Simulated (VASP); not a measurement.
# C21O in VASP: further runs, part 2 of 2

VASP 6.6.1. The steps go on from the part before.

### Step 3. Single point, PBE+D3(BJ)

Contents of INCAR:

```
PREC = Accurate
ENCUT = 520
EDIFF = 1E-7
ISMEAR = 0
SIGMA = 0.05
LREAL = Auto
LASPH = T
NELM = 60
ALGO = Normal
ISIF = 2
LWAVE = F
LCHARG = F
LDIPOL = T
IDIPOL = 3
DIPOL = 0.5 0.5 0.302
GGA = PE
IVDW = 12
NBANDS = 62
```

Contents of KPOINTS:

```
Automatic mesh
0
Gamma
  5 8 1
```

Contents of POSCAR:

```
C21O
1.0
    5.0304222913      0.0000000000      0.0000000000
    0.0000000000      3.5570457144      0.0000000000
    0.0000000000      0.0000000000     23.4251415636
C O
21 1
Direct
    0.2500000000      0.0000000000      0.1707567055
    0.7500000000      0.0000000000      0.1707567055
    0.0000000000      0.2500000000      0.1707567055
    0.5000000000      0.2500000000      0.1707567055
    0.0000000000      0.5000000000      0.2244428517
    0.5000000000      0.5000000000      0.2244428517
    0.2500000000      0.7500000000      0.2244428517
    0.7500000000      0.7500000000      0.2244428517
    0.2500000000      0.0023818349      0.2779881475
    0.7500000000      0.0023818349      0.2779881475
    0.0000000000      0.2476181651      0.2779881475
    0.5000000000      0.2476181651      0.2779881475
    0.0000000000      0.5094747643      0.3331640773
    0.5000000000      0.5094747643      0.3331640773
    0.2500000000      0.7405252357      0.3331640773
    0.7500000000      0.7405252357      0.3331640773
    0.2500000000      0.0286707462      0.3788724836
    0.7500000000      0.0286707462      0.3788724836
    0.0000000000      0.2213292538      0.3788724836
    0.5000000000      0.2213292538      0.3788724836
    0.5000000000      0.5286707462      0.5731082362
    0.5000000000      0.5286707462      0.5240156833
```

Potentials or basis: VASP PAW PBE potentials, release 64 (C, O).

On the command line:

```console
$ cat potpaw_PBE.64/C/POTCAR potpaw_PBE.64/O/POTCAR > POTCAR
$ mpirun -np 1 vasp_std > vasp.out
```

OUTCAR:

```text
PREC = Accurate
   ENCUT = 520
   EDIFF = 1E-7
   ISMEAR = 0
   LREAL = Auto
   LASPH = T
   NELM = 60
   ISIF = 2
   GGA = PE
   IVDW = 12
 IVDW          = 12

 ion  position               nearest neighbor table
   1  0.250  0.000  0.171-   3 1.54   4 1.54   7 1.54
   2  0.750  0.000  0.171-   3 1.54   4 1.54   8 1.54
   3  0.000  0.250  0.171-   1 1.54   2 1.54   5 1.54
   4  0.500  0.250  0.171-   1 1.54   2 1.54   6 1.54
   5  0.000  0.500  0.224-   7 1.54   8 1.54   3 1.54  11 1.54
   6  0.500  0.500  0.224-   7 1.54   8 1.54   4 1.54  12 1.54
   7  0.250  0.750  0.224-   5 1.54   6 1.54   1 1.54   9 1.54
   8  0.750  0.750  0.224-   5 1.54   6 1.54   2 1.54  10 1.54
   9  0.250  0.002  0.278-  11 1.53  12 1.53   7 1.54  15 1.59
  10  0.750  0.002  0.278-  11 1.53  12 1.53   8 1.54  16 1.59
  11  0.000  0.248  0.278-   9 1.53  10 1.53   5 1.54  13 1.59
  12  0.500  0.248  0.278-   9 1.53  10 1.53   6 1.54  14 1.59
  13  0.000  0.509  0.333-  19 1.48  16 1.50  15 1.50  11 1.59
  14  0.500  0.509  0.333-  20 1.48  16 1.50  15 1.50  12 1.59
  15  0.250  0.741  0.333-  17 1.48  14 1.50  13 1.50   9 1.59
  16  0.750  0.741  0.333-  18 1.48  14 1.50  13 1.50  10 1.59
  17  0.250  0.029  0.379-  19 1.43  20 1.43  15 1.48
[... 1131 lines left out ...]
     57       6.9604      0.00000
 [bands above 57 left out]

------------------------ aborting loop because EDIFF is reached ----------------------------------------

 vacuum level on the upper side and lower side of the slab       (xc-potential included)        -0.187         0.173

 Edisp (eV)   -3.09702

 E8    (eV) :    -0.9279

  FORCE on cell =-STRESS in cart. coord.  units (eV):
  Direction    XX          YY          ZZ          XY          YZ          ZX
  --------------------------------------------------------------------------------------
  -------------------------------------------------------------------------------------
  Total      -8.25116    11.26348    -5.53265     0.00000     0.01640     0.00000
  in kB     -31.53912    43.05335   -21.14793     0.00000     0.06270     0.00000
  external pressure =       -3.21 kB  Pullay stress =        0.00 kB

 VOLUME and BASIS-vectors are now :
 -----------------------------------------------------------------------------
  energy-cutoff  :      520.00
  volume of cell :      419.16
      direct lattice vectors                 reciprocal lattice vectors
     5.030422291  0.000000000  0.000000000     0.198790468  0.000000000  0.000000000
     0.000000000  3.557045714  0.000000000     0.000000000  0.281132175  0.000000000
     0.000000000  0.000000000 23.425141564     0.000000000  0.000000000  0.042689176

 POSITION                                       TOTAL-FORCE (eV/Angst)
 -----------------------------------------------------------------------------------
      1.25761      0.00000      4.00000        -0.000474      4.259145      0.939524
      3.77282      0.00000      4.00000         0.000474      4.259145      0.939524
      0.00000      0.88926      4.00000         0.000000     -4.260114      0.941423
      2.51521      0.88926      4.00000         0.000000     -4.259984      0.937440
      0.00000      1.77852      5.25761         0.000000      1.061067     -0.984007
      2.51521      1.77852      5.25761         0.000000      1.063117     -0.978562
[... 14 lines left out ...]
      2.51521      1.88051     13.42514         0.000000      0.007235     -0.734033
      2.51521      1.88051     12.27514         0.000000      0.010357      0.702239
 -----------------------------------------------------------------------------------
    total drift:                               -0.000000      0.012278     -0.009104

  FREE ENERGIE OF THE ION-ELECTRON SYSTEM (eV)
  ---------------------------------------------------
  free  energy   TOTEN  =      -186.4365520730 eV

  energy  without entropy=     -186.4314412247  energy(sigma->0) =     -186.43399665

 vacuum level on the upper side and lower side of the slab         4.547         4.916
```

OSZICAR:

```text
N       E                     dE             d eps       ncg     rms          rms(c)
DAV:   1     0.692642254615E+03    0.69264E+03   -0.40643E+04  1860   0.123E+03
DAV:   2    -0.103473483041E+03   -0.79612E+03   -0.76605E+03  2596   0.299E+02
DAV:   3    -0.188694118951E+03   -0.85221E+02   -0.84072E+02  2200   0.100E+02
[... 19 lines left out ...]
DAV:  23    -0.183339522069E+03   -0.11659E-04   -0.71098E-07  2106   0.332E-03    0.877E-04
DAV:  24    -0.183339528994E+03   -0.69253E-05   -0.33272E-07  1720   0.199E-03    0.682E-04
DAV:  25    -0.183339530360E+03   -0.13663E-05   -0.77577E-08  1568   0.100E-03    0.280E-04
DAV:  26    -0.183339530772E+03   -0.41185E-06   -0.37323E-08  1468   0.625E-04    0.199E-04
DAV:  27    -0.183339530795E+03   -0.22537E-07   -0.23014E-08  1498   0.412E-04
   1 F= -.18643655E+03 E0= -.18643400E+03  d E =-.511085E-02
```

It took 28 min on 1 thread of AMD EPYC 7R13, shared host; peak memory 0.6 GiB.

Results:

* Free energy: -186.4366 eV
* Largest force: 4.363 eV/Å
* Band gap on the k mesh: zero (bands 45 and 46 overlap by 0.03 eV)
* Dispersion energy per atom: -0.141 eV

Forces in eV/Å, atoms in the order of the input:
```
C    0.000  4.259  0.940
C    0.000  4.259  0.940
C    0.000 -4.260  0.941
C    0.000 -4.260  0.937
C    0.000  1.061 -0.984
C    0.000  1.063 -0.979
C   -0.001 -1.063 -0.981
C    0.001 -1.063 -0.981
C    0.000 -0.015  0.011
C    0.000 -0.015  0.011
C    0.000  0.013  0.015
C    0.000  0.010  0.007
C    0.000  0.006 -0.013
C    0.000  0.004  0.002
C    0.004 -0.004 -0.010
C   -0.004 -0.004 -0.010
C    0.004 -0.002  0.055
C   -0.004 -0.002  0.055
C    0.000  0.005  0.058
C    0.000 -0.012  0.016
C    0.000  0.007 -0.734
O    0.000  0.010  0.702
```

Levels at points of the mesh, in eV from the Fermi level:
| k point | band 41 | band 42 | band 43 | band 44 | band 45 | band 46 | band 47 | band 48 | band 49 | band 50 |
| --- | --- | --- | --- | --- | --- | --- | --- | --- | --- | --- |
| (0.00, 0.00, 0.00) | -1.36 | -0.81 | -0.71 | -0.71 | -0.04 | -0.04 | 0.13 | 1.51 | 3.02 | 3.35 |
| (0.00, 0.50, 0.00) | -2.57 | -0.55 | -0.37 | -0.16 | -0.16 | 0.14 | 0.64 | 0.65 | 1.02 | 2.40 |
